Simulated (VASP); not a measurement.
# Si8HO16 (a cell with a defect) in VASP: further runs

The runs below take Si8HO16 (a cell with a defect) through single point, with PBE.

All numbers are computed with VASP 6.6.1; they aren't measurements. Logs are shortened: lines on timing, memory, paths and dates and some standing lists are left out, and cuts for length are marked.

### Step 1. The cell of the first run

The cell holds a defect, 25 atoms: a = 8.726 Å, b = 8.726 Å, c = 7.186 Å, α = 65.69°, β = 65.69°, γ = 48.63°.

### Step 2. Single point, PBE

Input file INCAR:

```
ALGO = Normal
EDIFF = 1E-6
ENCUT = 520
GGA = PE
GGA_COMPAT = False
ISIF = 2
ISMEAR = -1
LASPH = True
LCHARG = False
LREAL = False
LWAVE = False
NBANDS = 82
NELECT = 128.0
NELM = 120
PREC = Accurate
SIGMA = 0.01
```

Input file KPOINTS:

```
k-points
0
Gamma
  1 1 1
```

Input file POSCAR:

```
Si8HO16
1.0
    0.0000000000      5.0813926894      7.0944098913
    5.0813926894      0.0000000000      7.0944098913
    5.0813926894      5.0813926894      0.0000000000
Si O H
8 16 1
Direct
    0.2445138162      0.2534022056      0.4547197526
    0.7472548364      0.7500755651      0.9496912156
    0.0745530201      0.6684730763      0.1236068233
    0.5780531382      0.1677445958      0.6188667327
    0.4059202734      0.8451911033      0.3533398276
    0.9168946163      0.3288412030      0.8727677844
   -0.0078480025      0.0013594798      0.2903670884
    0.4955994457      0.4863993094      0.8039422995
    0.1061430514      0.2224106008      0.6814449129
    0.6034845998      0.7243159898      0.1782157554
    0.4658396866      0.3662741696      0.7198875224
    0.9688468437      0.8584520444      0.2305588835
    0.4287829434      0.2454085526      0.4731439801
    0.9288505163      0.7412739705      0.9758520782
    0.2114111271      0.8534574040      0.3729001410
    0.7166861878      0.3530401710      0.8635473958
   -0.0077574091      0.1808992384      0.0913949349
    0.4974378727      0.6852418237      0.5906061243
    0.3585430713      0.0580327887      0.3478490924
    0.8442740960      0.5634228294      0.8407948204
    0.3024254997      0.6105600135      0.9793230749
    0.8044647627      0.1095183486      0.4808727835
    0.0980773039      0.4690600954      0.3042799006
    0.5986758921      0.9707578674      0.8032189439
    0.5787094187      0.7165121077      0.6102330438
```

Potentials or basis: VASP PAW PBE potentials, release 64 (Si, O, H).

Run with:

```sh
cat potpaw_PBE.64/Si/POTCAR potpaw_PBE.64/O/POTCAR potpaw_PBE.64/H/POTCAR > POTCAR
mpirun -np 1 vasp_gam > vasp.out
```

OUTCAR:

```text
EDIFF = 1E-6
   ENCUT = 520
   GGA = PE
   ISIF = 2
   ISMEAR = -1
   LASPH = True
   LREAL = False
   NELECT = 128.0
   NELM = 120
   PREC = Accurate

 ion  position               nearest neighbor table
   1  0.245  0.253  0.455-  23 1.62  13 1.62   9 1.62  19 1.64   4 3.11   3 3.11   6 3.11   5 3.14

   2  0.747  0.750  0.950-  14 1.62  24 1.63  20 1.63  10 1.64   5 3.09   3 3.12   4 3.12   6 3.13

   3  0.075  0.668  0.124-  12 1.62  14 1.62  23 1.63  21 1.64   8 3.10   1 3.11   2 3.12   7 3.13

   4  0.578  0.168  0.619-  22 1.62  13 1.62  24 1.63  11 1.64   7 3.10   8 3.10   1 3.11   2 3.12

   5  0.406  0.845  0.353-  15 1.60  19 1.60  10 1.60  18 1.78   7 3.07   2 3.09   1 3.14
   6  0.917  0.329  0.873-  17 1.62   9 1.62  20 1.63  16 1.64   7 3.11   1 3.11   2 3.13   8 3.15

   7  0.992  0.001  0.290-  22 1.62  12 1.62  17 1.63  15 1.65   5 3.07   4 3.10   6 3.11   3 3.13

   8  0.496  0.486  0.804-  11 1.59  16 1.60  21 1.60  18 1.79   4 3.10   3 3.10   6 3.15
   9  0.106  0.222  0.681-   1 1.62   6 1.62
  10  0.603  0.724  0.178-   5 1.60   2 1.64
  11  0.466  0.366  0.720-   8 1.59   4 1.64
  12  0.969  0.858  0.231-   7 1.62   3 1.62
  13  0.429  0.245  0.473-   4 1.62   1 1.62
  14  0.929  0.741  0.976-   2 1.62   3 1.62
  15  0.211  0.853  0.373-   5 1.60   7 1.65
  16  0.717  0.353  0.864-   8 1.60   6 1.64
  17  0.992  0.181  0.091-   6 1.62   7 1.63
  18  0.497  0.685  0.591-  25 0.98   5 1.78   8 1.79
  19  0.359  0.058  0.348-   5 1.60   1 1.64
  20  0.844  0.563  0.841-   6 1.63   2 1.63
  21  0.302  0.611  0.979-   8 1.60   3 1.64
  22  0.804  0.110  0.481-   4 1.62   7 1.62
  23  0.098  0.469  0.304-   1 1.62   3 1.63
  24  0.599  0.971  0.803-   2 1.63   4 1.63
  25  0.579  0.717  0.610-  18 0.98

  LATTYP: Found a body centered tetragonal cell.
 ALAT       =     7.1861744571
 C/A-ratio  =     1.9744608021

  Lattice vectors:

 A1 = (  -5.0813926894,   0.0000000000,   7.0944098913)
 A2 = (   5.0813926894,   0.0000000000,   7.0944098913)
 A3 = (   0.0000000000,   5.0813926894,  -7.0944098913)

Analysis of symmetry for initial positions (statically):
=====================================================================
 Subroutine PRICEL returns:
 Original cell was already a primitive cell.

 Routine SETGRP: Setting up the symmetry group for a
 body centered tetragonal supercell.

 Subroutine GETGRP returns: Found  1 space group operations
 (whereof  1 operations were pure point group operations)
 out of a pool of 16 trial point group operations.

The static configuration has the point symmetry C_1 .

Analysis of symmetry for dynamics (positions and initial velocities):
=====================================================================
 Subroutine PRICEL returns:
 Original cell was already a primitive cell.

 Routine SETGRP: Setting up the symmetry group for a
 body centered tetragonal supercell.

 Subroutine GETGRP returns: Found  1 space group operations
 (whereof  1 operations were pure point group operations)
 out of a pool of 16 trial point group operations.

The dynamic configuration has the point symmetry C_1 .

 Subroutine INISYM returns: Found  1 space group operations
 (whereof  1 operations are pure point group operations),
 and found     1 'primitive' translations

----------------------------------------------------------------------------------------

                                     Primitive cell

  volume of cell :     366.3632

  direct lattice vectors                    reciprocal lattice vectors
     0.000000000  5.081392689  7.094409891    -0.098398221  0.098398221  0.070478025
     5.081392689  0.000000000  7.094409891     0.098398221 -0.098398221  0.070478025
     5.081392689  5.081392689  0.000000000     0.098398221  0.098398221 -0.070478025

  length of vectors
     8.726465686  8.726465686  7.186174457     0.155985806  0.155985806  0.155985806

  position of ions in fractional coordinates (direct lattice)
     0.244513816  0.253402206  0.454719753
     0.747254836  0.750075565  0.949691216
     0.074553020  0.668473076  0.123606823
     0.578053138  0.167744596  0.618866733
     0.405920273  0.845191103  0.353339828
     0.916894616  0.328841203  0.872767784
[... 17 lines left out ...]
     0.598675892  0.970757867  0.803218944
     0.578709419  0.716512108  0.610233044

  ion indices of the primitive-cell ions
   primitive index   ion index
                 1           1
                 2           2
                 3           3
                 4           4
                 5           5
                 6           6
[... 17 lines left out ...]
                24          24
                25          25

----------------------------------------------------------------------------------------

 KPOINTS: k-points

Automatic generation of k-mesh.
 Grid dimensions read from file:
 generate k-points for:    1    1    1

 Generating k-lattice:

  Cartesian coordinates                     Fractional coordinates (reciprocal lattice)
    -0.098398221  0.098398221  0.070478025     1.000000000  0.000000000  0.000000000
     0.098398221 -0.098398221  0.070478025     0.000000000  1.000000000  0.000000000
     0.098398221  0.098398221 -0.070478025    -0.000000000 -0.000000000  1.000000000

  Length of vectors
     0.155985806  0.155985806  0.155985806

  Shift w.r.t. Gamma in fractional coordinates (k-lattice)
     0.000000000  0.000000000  0.000000000

 Subroutine IBZKPT returns following result:
 ===========================================

 Found      1 irreducible k-points:

 Following reciprocal coordinates:
            Coordinates               Weight
  0.000000  0.000000  0.000000      1.000000
   k-points           NKPTS =      1   k-points in BZ     NKDIM =      1   number of bands    NBANDS=     82
   number of dos      NEDOS =    301   number of ions     NIONS =     25
   total plane-waves  NPLWV = 264600
   dimension x,y,z NGX =    70 NGY =   70 NGZ =   54
   dimension x,y,z NGXF=   140 NGYF=  140 NGZF=  108
   ions per type =               8  16   1
   NGX,Y,Z   is equivalent  to a cutoff of  13.34, 13.34, 12.49 a.u.
   NGXF,Y,Z  is equivalent  to a cutoff of  26.67, 26.67, 24.98 a.u.
 SYSTEM =  unknown system
   PREC   = accura    normal or accurate (medium, high low for compatibility)
   ISTART =      0    job   : 0-new  1-cont  2-samecut
   ICHARG =      2    charge: 1-file 2-atom 10-const
   ISPIN  =      1    spin polarized calculation?
   LNONCOLLINEAR =      F non collinear calculations
   LSORBIT =      F    spin-orbit coupling
   LASPH  =      T    aspherical Exc in radial PAW
   ENCUT  =  520.0 eV  38.22 Ry    6.18 a.u.  16.23 16.23 13.36*2*pi/ulx,y,z
   NELM   =    120;   NELMIN=  2; NELMDL= -5     # of ELM steps
   EDIFF  = 0.1E-05   stopping-criterion for ELM
   LREAL  =      F    real-space projection
   EDIFFG = 0.1E-04   stopping-criterion for IOM
   NSW    =      0    number of steps for IOM
   IBRION =     -1    ionic relax: 0-MD 1-quasi-New 2-CG
   NFREE  =      0    steps in history (QN), initial steepest desc. (CG)
   ISIF   =      2    stress and relaxation
   ISYM   =      2    0-nonsym 1-usesym 2-fastsym
   POTIM  = 0.5000    time-step for ionic-motion
   TEBEG  =    0.0;   TEEND  =   0.0 temperature during run
   PSTRESS=    0.0 pullay stress
   NELECT =     128.0000    total number of electrons
   NUPDOWN=      -1.0000    fix difference up-down
   EMIN   =  10.00;   EMAX   =-10.00  energy-range for DOS
   EFERMI =   0.00;   METHOD = LEGACY
   ISMEAR =    -1;   SIGMA  =   0.01  broadening in eV -4-tet -1-fermi 0-gaus
   EFERMI_NEDOS =   21; number of points for ismear=-14 and -15
   IALGO  =     38    algorithm
   IMIX   =      4    mixing-type and parameters
     AMIX     =   0.40;   BMIX     =  1.00
     AMIX_MAG =   1.60;   BMIX_MAG =  1.00
  volume/ion in A,a.u.               =      14.65        98.89
  Fermi-wavevector in a.u.,A,eV,Ry     =   1.153031  2.178912 18.088672  1.329480
  Thomas-Fermi vector in A             =   2.289678
   LORBIT       =      0    0 simple, 1 ext, 2 COOP (PROOUT), +10 PAW based schemes
   GGA     = PE    functional components
   LHFCALC =     F    Hartree Fock is set to
   AEXX    =    0.0000 exact exchange contribution
   IVDW    =     0    specifies the selected vdW correction
   LEPSILON=     F    determine dielectric tensor
   LRPA    =     F    only Hartree local field effects (RPA)
 non-spin polarized calculation
  energy-cutoff  :      520.00
  volume of cell :      366.36
 maximum number of plane-waves:      4932
 NGX is ok and might be reduce to    70

 number of electron     128.0000007 magnetization

 Free energy of the ion-electron system (eV)
  ---------------------------------------------------
  ext. energy  EPLUGINS =         0.00000000
  ---------------------------------------------------
  free energy    TOTEN  =      -194.70363261 eV

  energy without entropy =     -194.70363261  energy(sigma->0) =     -194.70363261

 E-fermi :   0.0416     XC(G=0):  -8.1150

 val. band max:       -0.2663871682   @ k =   0.0000   0.0000   0.0000
 cond. band min:       4.9660685571   @ k =   0.0000   0.0000   0.0000
 fundamental gap:      5.2324557253
 Fermi energy:         0.0415571569

 k-point     1 :       0.0000    0.0000    0.0000
  band No.  band energies     occupation
      1     -20.8676      2.00000
      2     -19.3293      2.00000
      3     -18.8614      2.00000
      4     -18.6191      2.00000
      5     -18.5895      2.00000
      6     -18.5787      2.00000
[... 68 lines left out ...]
     75       9.0535      0.00000
     76       9.2071      0.00000
 [bands above 76 left out]

------------------------ aborting loop because EDIFF is reached ----------------------------------------

  FORCE on cell =-STRESS in cart. coord.  units (eV):
  Direction    XX          YY          ZZ          XY          YZ          ZX
  --------------------------------------------------------------------------------------
  -------------------------------------------------------------------------------------
  Total       -6.3605129     -9.1401976     -6.5506213     -0.0113852      0.6405861     -0.3594064
  in kB      -27.8157598    -39.9718619    -28.6471409     -0.0497897      2.8014075     -1.5717541
  external PRESSURE =     -32.1449209 kB  Pullay stress =       0.0000000 kB

 VOLUME and BASIS-vectors are now :
 -----------------------------------------------------------------------------
  energy-cutoff  :      520.00
  volume of cell :      366.36
      direct lattice vectors                 reciprocal lattice vectors
     0.000000000  5.081392689  7.094409891    -0.098398221  0.098398221  0.070478025
     5.081392689  0.000000000  7.094409891     0.098398221 -0.098398221  0.070478025
     5.081392689  5.081392689  0.000000000     0.098398221  0.098398221 -0.070478025

 POSITION                                       TOTAL-FORCE (eV/Angst)
 -----------------------------------------------------------------------------------
      3.59825      3.55308      3.53242        -0.044496     -0.036103      0.009950
      8.63718      8.62285     10.62268        -0.015623     -0.020188      0.003895
      4.02487      1.00693      5.27133         0.034316     -0.031317      0.004921
      3.99708      6.08202      5.29099         0.053149     -0.031406      0.011557
      6.09021      3.85810      8.87590        -0.035523      0.045398     -0.034853
      6.10585      9.09398      8.83776        -0.039425      0.013275     -0.011891
[... 17 lines left out ...]
      9.01427      7.12358     11.13421         0.000670      0.034312      0.016033
      6.74171      6.04148      9.18883         0.007534      0.020566      0.029902
 -----------------------------------------------------------------------------------
    total drift:                                0.000729     -0.000077     -0.000053

  FREE ENERGIE OF THE ION-ELECTRON SYSTEM (eV)
  ---------------------------------------------------
  free  energy   TOTEN  =      -194.7036326074 eV

  energy  without entropy=     -194.7036326074  energy(sigma->0) =     -194.70363261
```

Wall time 62 s (1 thread of Intel Xeon 8481C, shared host); peak memory 0.54 GiB.

Results:

```yaml
Free_energy: -194.7036 eV
Largest_force: 0.067 eV/Å
```

Forces in eV/Å, atoms in the order of the input:
```
Si  -0.044 -0.036  0.010
Si  -0.016 -0.020  0.004
Si   0.034 -0.031  0.005
Si   0.053 -0.031  0.012
Si  -0.036  0.045 -0.035
Si  -0.039  0.013 -0.012
Si   0.022  0.039  0.008
Si   0.012 -0.034  0.001
O    0.036  0.008  0.000
O    0.014  0.001  0.009
O   -0.050 -0.004 -0.002
O   -0.024 -0.007  0.009
O   -0.001  0.036 -0.027
O   -0.011  0.017 -0.029
O    0.003 -0.031  0.006
O   -0.001  0.008  0.029
O   -0.007 -0.016 -0.031
O   -0.005 -0.020 -0.024
O    0.048 -0.010  0.005
O    0.041 -0.016  0.010
O   -0.014  0.006 -0.005
O   -0.029 -0.002 -0.004
O    0.003  0.029  0.015
O    0.001  0.034  0.016
H    0.008  0.021  0.030
```

Levels at points of the mesh, in eV from the Fermi level:
| k point | band 61 | band 62 | band 63 | band 64 | band 65 | band 66 | band 67 | band 68 |
| --- | --- | --- | --- | --- | --- | --- | --- | --- |
| (0.00, 0.00, 0.00) | -0.83 | -0.51 | -0.49 | -0.31 | 4.92 | 7.35 | 8.13 | 8.24 |

Caveat: the k points lie up to 0.98 Å⁻¹ apart, too coarse for converged energies, forces and pressures; the cell carries a net charge on a neutralising background, which shifts energy and pressure; the cell is charged against a uniform background, so pressure and absolute levels hang on convention.

### Step 3. Single point, PBE

Input file INCAR:

```
PREC = Accurate
ENCUT = 520
EDIFF = 1E-6
ISMEAR = 0
SIGMA = 0.01
LREAL = False
LASPH = True
NELM = 120
ALGO = Normal
ISIF = 2
LWAVE = False
LCHARG = True
GGA = PE
LELF = True
LVHAR = True
NBANDS = 82
NELECT = 130.0
GGA_COMPAT = False
```

Input file KPOINTS:

```
Automatic mesh
0
Gamma
  1 1 1
  0.25 0.25 0.25
```

Input file POSCAR:

```
Si8HO16
1.0
    0.0000000000      5.0813926894      7.0944098913
    5.0813926894      0.0000000000      7.0944098913
    5.0813926894      5.0813926894      0.0000000000
Si O H
8 16 1
Direct
    0.2314482904      0.2598510193      0.4703084559
    0.7418666397      0.7697198946      0.9318912657
    0.0770748009      0.6730291015      0.1217854595
    0.5873833976      0.1824000953      0.5988920790
    0.3983265362      0.8669774656      0.3336054752
    0.8663595544      0.3565702835      0.8674091054
   -0.0133030457      0.0312198062      0.2574126899
    0.5323960258      0.4492743334      0.8512159255
    0.0534554336      0.2584467739      0.6611237158
    0.5152584202      0.8556525179      0.0896501013
    0.5128466581      0.3293429501      0.7462235880
    0.9962351184      0.8409597468      0.2458349040
    0.3795166917      0.2802343727      0.5273443640
    0.8937918476      0.7694754276      1.0096726767
    0.1707016084      0.9191304646      0.3805395238
    0.6985444346      0.2803376262      1.0088431192
    0.0326435327      0.1621786110      0.0379910946
    0.6650972967      0.5437432411      0.7146477151
    0.3799838578      0.0442174008      0.3861951089
    0.8567443561      0.5398585615      0.9064873530
    0.2909837719      0.6242537379      0.9511284805
    0.7660688522      0.1844463910      0.4032943462
    0.1243418614      0.4567739264      0.2819458375
    0.6914475553      0.9393475183      0.7136794155
    0.5261564748      0.6609186552      0.4587428655
```

Potentials or basis: VASP PAW PBE potentials, release 64 (Si, O, H).

Run with:

```sh
cat potpaw_PBE.64/Si/POTCAR potpaw_PBE.64/O/POTCAR potpaw_PBE.64/H/POTCAR > POTCAR
mpirun -np 1 vasp_std > vasp.out
```

Wall time 3.9 min (1 thread of Intel Xeon 8481C, shared host); peak memory 0.62 GiB.

Results (log left out):

```yaml
Free_energy: -187.6928 eV
Largest_force: 0.140 eV/Å
```

Forces on the atoms (eV/Å):
```
Si  -0.031 -0.011  0.001
Si   0.003 -0.017  0.018
Si   0.019 -0.041 -0.012
Si   0.009 -0.014  0.012
Si  -0.018  0.082 -0.027
Si  -0.028  0.059  0.078
Si   0.036  0.021 -0.059
Si   0.022 -0.082 -0.112
O    0.006  0.011  0.014
O    0.008  0.031  0.006
O    0.001 -0.001  0.031
O   -0.001  0.005  0.010
O   -0.006 -0.010 -0.028
O   -0.005  0.018 -0.013
O   -0.006  0.000  0.010
O    0.013  0.039 -0.035
O   -0.019 -0.035  0.026
O    0.001 -0.032  0.077
O    0.009 -0.019  0.009
O   -0.014 -0.013 -0.031
O   -0.013  0.019 -0.005
O   -0.014  0.007 -0.012
O    0.007  0.025  0.013
O    0.003  0.004  0.007
H    0.018 -0.045  0.021
```

Levels at points of the mesh, in eV from the Fermi level:
```tsv
k point	band 62	band 63	band 64	band 65	band 66	band 67	band 68	band 69
(0.25, 0.25, 0.25)	-0.82	-0.53	-0.30	-0.11	5.34	6.93	6.99	7.55
```

Caveat: the cell carries a net charge on a neutralising background, which shifts energy and pressure; the cell is charged against a uniform background, so pressure and absolute levels hang on convention.
